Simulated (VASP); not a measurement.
**Zr: single point with r2SCAN+rVV10**

System: Zr, a slab with vacuum.

```
Zr
1.0
     3.16998    0.00000    0.00000
    -1.58499    2.74528    0.00000
     0.00000    0.00000   30.37211
Zr
5
Cartesian
  0.0000 1.8302 7.0000
  1.5850 0.9151 9.4558
  0.0000 1.8302 12.1186
  1.5850 0.9151 14.7482
  0.0000 1.8302 17.3077
```

```
Program                : VASP 6.6.1
Task                   : single point
Functional             : r2SCAN
Dispersion             : rVV10
Potentials or basis    : VASP PAW PBE potentials, release 64 (Zr_sv)
Cutoff                 : 440 eV
k mesh                 : 15 × 15 × 1
Occupations            : methfessel-paxton, width 0.1 eV
Spin                   : no spin polarisation
Dipole correction      : yes
Further INCAR settings : ALGO = Normal; EDIFF = 1e-06; NBANDS = 38
```

| Item | Value |
| --- | --- |
| Largest force | 0.471 eV/Å |
| Band gap on the k mesh | zero (bands 30 and 31 overlap by 1.34 eV) |

Forces in eV/Å, atoms in the order of the input:
```
Zr   0.000  0.000  0.028
Zr   0.000  0.000 -0.033
Zr   0.000  0.000 -0.046
Zr   0.000  0.000  0.471
Zr   0.000  0.000 -0.421
```

Levels at points of the mesh, in eV from the Fermi level:
```csv
k point,band 28,band 29,band 30,band 31,band 32,band 33
"(0.00, 0.00, 0.00)",0.29,0.39,0.73,0.91,0.91,1.01
```

Run time: 53 min on 1 thread of Oxide Virtual Turin-like Processor, on a shared host, peak memory 0.84 GiB.

Caveat: the PAW data sets were made with another functional, which shifts forces and pressure a little.
